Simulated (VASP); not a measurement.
# Si3Ru4 (P-43m) in VASP: single point with PBE

Aim: the single point of Si3Ru4 with PBE.

All numbers are computed with VASP 6.6.1; they aren't measurements. Logs are shortened: lines on timing, memory, paths and dates and some standing lists are left out, and cuts for length are marked.

### Step 1. The cell of the first run

The structure is cubic, space group P-43m (No. 215). The conventional cell has a = 4.923 Å, b = 4.923 Å, c = 4.923 Å, α = 90.00°, β = 90.00°, γ = 90.00°. Within 3.1 Å of Si (site symmetry -42m) lie 4 Ru at 2.31 Å. Ru (site symmetry 3m) has 3 Si at 2.31 Å and 3 Ru at 2.77 Å within 3.1 Å.

### Step 2. Single point, PBE

File INCAR:

```
SYSTEM = Si3Ru4
PREC = Accurate
ENCUT = 500
EDIFF = 1E-6
ISMEAR = 0
SIGMA = 0.2
LREAL = .FALSE.
LASPH = .TRUE.
NELM = 120
ALGO = Normal
ISIF = 2
LWAVE = .FALSE.
LCHARG = .TRUE.
GGA = PE
LELF = .TRUE.
LVHAR = .TRUE.
NBANDS = 43
GGA_COMPAT = .FALSE.
```

File KPOINTS:

```
Automatic mesh
0
G
  4 4 4
  0 0 0
```

File POSCAR:

```
Si3Ru4
1.0
    4.9234401666      0.0000000000      0.0000000000
    0.0000000000      4.9234401666      0.0000000000
    0.0000000000      0.0000000000      4.9234401666
Si Ru
3 4
Direct
    0.0000000000      0.0000000000      0.5000000000
    0.5000000000      0.0000000000      0.0000000000
    0.0000000000      0.5000000000      0.0000000000
    0.6988527483      0.3011472517      0.3011472517
    0.3011472517      0.6988527483      0.3011472517
    0.3011472517      0.3011472517      0.6988527483
    0.6988527483      0.6988527483      0.6988527483
```

Potentials or basis: VASP PAW PBE potentials, release 64 (Si, Ru_pv).

On the command line:

```
$ cat potpaw_PBE.64/Si/POTCAR potpaw_PBE.64/Ru_pv/POTCAR > POTCAR
$ mpirun -np 1 vasp_std > vasp.out
```

OUTCAR:

```text
SYSTEM = Si3Ru4
   PREC = Accurate
   ENCUT = 500
   EDIFF = 1E-6
   ISMEAR = 0
   LREAL = .FALSE.
   LASPH = .TRUE.
   NELM = 120
   ISIF = 2
   GGA = PE

 ion  position               nearest neighbor table
   1  0.000  0.000  0.500-   4 2.31   5 2.31   6 2.31   7 2.31
   2  0.500  0.000  0.000-   4 2.31   5 2.31   6 2.31   7 2.31
   3  0.000  0.500  0.000-   4 2.31   5 2.31   6 2.31   7 2.31
   4  0.699  0.301  0.301-   1 2.31   2 2.31   3 2.31   5 2.77   6 2.77   7 2.77
   5  0.301  0.699  0.301-   1 2.31   2 2.31   3 2.31   4 2.77   6 2.77   7 2.77
   6  0.301  0.301  0.699-   1 2.31   2 2.31   3 2.31   4 2.77   5 2.77   7 2.77
   7  0.699  0.699  0.699-   1 2.31   2 2.31   3 2.31   4 2.77   5 2.77   6 2.77

  LATTYP: Found a simple cubic cell.
 ALAT       =     4.9234401666

  Lattice vectors:

 A1 = (   4.9234401666,   0.0000000000,   0.0000000000)
 A2 = (   0.0000000000,   4.9234401666,   0.0000000000)
 A3 = (   0.0000000000,   0.0000000000,   4.9234401666)

Analysis of symmetry for initial positions (statically):
=====================================================================
 Subroutine PRICEL returns:
 Original cell was already a primitive cell.

 Routine SETGRP: Setting up the symmetry group for a
 simple cubic supercell.

 Subroutine GETGRP returns: Found 24 space group operations
 (whereof 24 operations were pure point group operations)
 out of a pool of 48 trial point group operations.

The static configuration has the point symmetry T_d .

Analysis of symmetry for dynamics (positions and initial velocities):
=====================================================================
 Subroutine PRICEL returns:
 Original cell was already a primitive cell.

 Routine SETGRP: Setting up the symmetry group for a
 simple cubic supercell.

 Subroutine GETGRP returns: Found 24 space group operations
 (whereof 24 operations were pure point group operations)
 out of a pool of 48 trial point group operations.

The dynamic configuration has the point symmetry T_d .

 Subroutine INISYM returns: Found 24 space group operations
 (whereof 24 operations are pure point group operations),
 and found     1 'primitive' translations

----------------------------------------------------------------------------------------

                                     Primitive cell

  volume of cell :     119.3455

  direct lattice vectors                    reciprocal lattice vectors
     4.923440167  0.000000000  0.000000000     0.203110014  0.000000000  0.000000000
     0.000000000  4.923440167  0.000000000     0.000000000  0.203110014  0.000000000
     0.000000000  0.000000000  4.923440167     0.000000000  0.000000000  0.203110014

  length of vectors
     4.923440167  4.923440167  4.923440167     0.203110014  0.203110014  0.203110014

  position of ions in fractional coordinates (direct lattice)
     0.000000000  0.000000000  0.500000000
     0.500000000  0.000000000  0.000000000
     0.000000000  0.500000000  0.000000000
     0.698852748  0.301147252  0.301147252
     0.301147252  0.698852748  0.301147252
     0.301147252  0.301147252  0.698852748
     0.698852748  0.698852748  0.698852748

  ion indices of the primitive-cell ions
   primitive index   ion index
                 1           1
                 2           2
                 3           3
                 4           4
                 5           5
                 6           6
                 7           7

----------------------------------------------------------------------------------------

 KPOINTS: Automatic mesh

Automatic generation of k-mesh.
 Grid dimensions read from file:
 generate k-points for:    4    4    4

 Generating k-lattice:

  Cartesian coordinates                     Fractional coordinates (reciprocal lattice)
     0.050777503  0.000000000  0.000000000     0.250000000  0.000000000  0.000000000
     0.000000000  0.050777503  0.000000000     0.000000000  0.250000000  0.000000000
     0.000000000  0.000000000  0.050777503     0.000000000  0.000000000  0.250000000

  Length of vectors
     0.050777503  0.050777503  0.050777503

  Shift w.r.t. Gamma in fractional coordinates (k-lattice)
     0.000000000  0.000000000  0.000000000

 Subroutine IBZKPT returns following result:
 ===========================================

 Found     10 irreducible k-points:

 Following reciprocal coordinates:
            Coordinates               Weight
  0.000000  0.000000  0.000000      1.000000
  0.250000  0.000000  0.000000      6.000000
  0.500000  0.000000  0.000000      3.000000
  0.250000  0.250000  0.000000     12.000000
  0.500000  0.250000  0.000000     12.000000
  0.500000  0.500000  0.000000      3.000000
  0.250000  0.250000  0.250000      8.000000
  0.500000  0.250000  0.250000     12.000000
  0.500000  0.500000  0.250000      6.000000
  0.500000  0.500000  0.500000      1.000000
   k-points           NKPTS =     10   k-points in BZ     NKDIM =     10   number of bands    NBANDS=     43
   number of dos      NEDOS =    301   number of ions     NIONS =      7
   total plane-waves  NPLWV =  46656
   dimension x,y,z NGX =    36 NGY =   36 NGZ =   36
   dimension x,y,z NGXF=    72 NGYF=   72 NGZF=   72
   ions per type =               3   4
   NGX,Y,Z   is equivalent  to a cutoff of  12.16, 12.16, 12.16 a.u.
   NGXF,Y,Z  is equivalent  to a cutoff of  24.31, 24.31, 24.31 a.u.
 SYSTEM =  Si3Ru4
   PREC   = accura    normal or accurate (medium, high low for compatibility)
   ISTART =      0    job   : 0-new  1-cont  2-samecut
   ICHARG =      2    charge: 1-file 2-atom 10-const
   ISPIN  =      1    spin polarized calculation?
   LNONCOLLINEAR =      F non collinear calculations
   LSORBIT =      F    spin-orbit coupling
   LASPH  =      T    aspherical Exc in radial PAW
   ENCUT  =  500.0 eV  36.75 Ry    6.06 a.u.   8.98  8.98  8.98*2*pi/ulx,y,z
   NELM   =    120;   NELMIN=  2; NELMDL= -5     # of ELM steps
   EDIFF  = 0.1E-05   stopping-criterion for ELM
   LREAL  =      F    real-space projection
   EDIFFG = 0.1E-04   stopping-criterion for IOM
   NSW    =      0    number of steps for IOM
   IBRION =     -1    ionic relax: 0-MD 1-quasi-New 2-CG
   NFREE  =      0    steps in history (QN), initial steepest desc. (CG)
   ISIF   =      2    stress and relaxation
   ISYM   =      2    0-nonsym 1-usesym 2-fastsym
   POTIM  = 0.5000    time-step for ionic-motion
   TEBEG  =    0.0;   TEEND  =   0.0 temperature during run
   PSTRESS=    0.0 pullay stress
   NELECT =      68.0000    total number of electrons
   NUPDOWN=      -1.0000    fix difference up-down
   EMIN   =  10.00;   EMAX   =-10.00  energy-range for DOS
   EFERMI =   0.00;   METHOD = LEGACY
   ISMEAR =     0;   SIGMA  =   0.20  broadening in eV -4-tet -1-fermi 0-gaus
   EFERMI_NEDOS =   21; number of points for ismear=-14 and -15
   IALGO  =     38    algorithm
   IMIX   =      4    mixing-type and parameters
     AMIX     =   0.40;   BMIX     =  1.00
     AMIX_MAG =   1.60;   BMIX_MAG =  1.00
  volume/ion in A,a.u.               =      17.05       115.05
  Fermi-wavevector in a.u.,A,eV,Ry     =   1.357196  2.564728 25.061661  1.841980
  Thomas-Fermi vector in A             =   2.484135
   LORBIT       =      0    0 simple, 1 ext, 2 COOP (PROOUT), +10 PAW based schemes
   GGA     = PE    functional components
   LHFCALC =     F    Hartree Fock is set to
   AEXX    =    0.0000 exact exchange contribution
   IVDW    =     0    specifies the selected vdW correction
   LEPSILON=     F    determine dielectric tensor
   LRPA    =     F    only Hartree local field effects (RPA)
 non-spin polarized calculation
 Gauss-broadening in eV      SIGMA  =   0.20
  energy-cutoff  :      500.00
  volume of cell :      119.35
 maximum number of plane-waves:      3060
 NGX is ok and might be reduce to    36
   NGX = 17   NGY = 17   NGZ = 17

 number of electron      67.9999985 magnetization

 Free energy of the ion-electron system (eV)
  ---------------------------------------------------
  ext. energy  EPLUGINS =         0.00000000
  ---------------------------------------------------
  free energy    TOTEN  =       -49.36554715 eV

  energy without entropy =      -49.04761586  energy(sigma->0) =      -49.20658151

 E-fermi :   7.9306     XC(G=0): -11.5032

 val. band max:        7.9064354060   @ k =   0.5000   0.5000   0.0000
 cond. band min:       7.9312174656   @ k =   0.5000   0.5000   0.0000
 fundamental gap:      0.0247820596
 Fermi energy:         7.9305666767

 k-point     1 :       0.0000    0.0000    0.0000
  band No.  band energies     occupation
      1     -34.1537      2.00000
      2     -34.0903      2.00000
      3     -34.0903      2.00000
      4     -34.0693      2.00000
      5     -34.0693      2.00000
      6     -34.0693      2.00000
[... 35 lines left out ...]
     42      12.3893      0.00000
     43      12.3919      0.00000

 k-point     2 :       0.2500    0.0000    0.0000
  band No.  band energies     occupation
      1     -34.1521      2.00000
      2     -34.0891      2.00000
      3     -34.0860      2.00000
      4     -34.0742      2.00000
      5     -34.0742      2.00000
      6     -34.0673      2.00000
[... 35 lines left out ...]
     42      11.9822      0.00000
     43      12.1837      0.00000

 k-point     3 :       0.5000    0.0000    0.0000
  band No.  band energies     occupation
      1     -34.1506      2.00000
      2     -34.0881      2.00000
      3     -34.0814      2.00000
      4     -34.0788      2.00000
      5     -34.0788      2.00000
      6     -34.0648      2.00000
[... 275 lines left out ...]
      6     -34.0456      2.00000
[... 35 lines left out ...]
     42      13.3955      0.00000
     43      13.6914      0.00000

 k-point    10 :       0.5000    0.5000    0.5000
  band No.  band energies     occupation
      1     -34.1517      2.00000
      2     -34.1113      2.00000
      3     -34.1113      2.00000
      4     -34.1113      2.00000
      5     -34.0433      2.00000
      6     -34.0433      2.00000
[... 35 lines left out ...]
     42      13.4236      0.00000
     43      14.6387      0.00000

------------------------ aborting loop because EDIFF is reached ----------------------------------------

  FORCE on cell =-STRESS in cart. coord.  units (eV):
  Direction    XX          YY          ZZ          XY          YZ          ZX
  --------------------------------------------------------------------------------------
  -------------------------------------------------------------------------------------
  Total        0.1599874      0.1599874      0.1599874      0.0000000      0.0000000     -0.0000000
  in kB        2.1477825      2.1477825      2.1477825      0.0000000      0.0000000     -0.0000000
  external PRESSURE =       2.1477825 kB  Pullay stress =       0.0000000 kB

 VOLUME and BASIS-vectors are now :
 -----------------------------------------------------------------------------
  energy-cutoff  :      500.00
  volume of cell :      119.35
      direct lattice vectors                 reciprocal lattice vectors
     4.923440167  0.000000000  0.000000000     0.203110014  0.000000000  0.000000000
     0.000000000  4.923440167  0.000000000     0.000000000  0.203110014  0.000000000
     0.000000000  0.000000000  4.923440167     0.000000000  0.000000000  0.203110014

 POSITION                                       TOTAL-FORCE (eV/Angst)
 -----------------------------------------------------------------------------------
      0.00000      0.00000      2.46172        -0.000000     -0.000000     -0.000000
      2.46172      0.00000      0.00000        -0.000000     -0.000000     -0.000000
      0.00000      2.46172      0.00000        -0.000000     -0.000000     -0.000000
      3.44076      1.48268      1.48268        -0.012345      0.012345      0.012345
      1.48268      3.44076      1.48268         0.012345     -0.012345      0.012345
      1.48268      1.48268      3.44076         0.012345      0.012345     -0.012345
      3.44076      3.44076      3.44076        -0.012345     -0.012345     -0.012345
 -----------------------------------------------------------------------------------
    total drift:                                0.000000      0.000000      0.000000

  FREE ENERGIE OF THE ION-ELECTRON SYSTEM (eV)
  ---------------------------------------------------
  free  energy   TOTEN  =       -49.3655471521 eV

  energy  without entropy=      -49.0476158609  energy(sigma->0) =      -49.20658151
```

It took 36 s on 1 thread of Intel Xeon Platinum 8259CL at 2.50GHz (Skylake/Cascade Lake), shared host; peak memory 0.21 GiB.

What came out:

* Free energy: -49.3655 eV
* Pressure: 0.2 GPa
* Largest force: 0.021 eV/Å
* Band gap on the k mesh: zero (band 34 reaches 8.02 eV, above the bottom of band 35 at 7.76 eV)

Forces in eV/Å, atoms in the order of the input:
```
Si   0.000  0.000  0.000
Si   0.000  0.000  0.000
Si   0.000  0.000  0.000
Ru  -0.012  0.012  0.012
Ru   0.012 -0.012  0.012
Ru   0.012  0.012 -0.012
Ru  -0.012 -0.012 -0.012
```
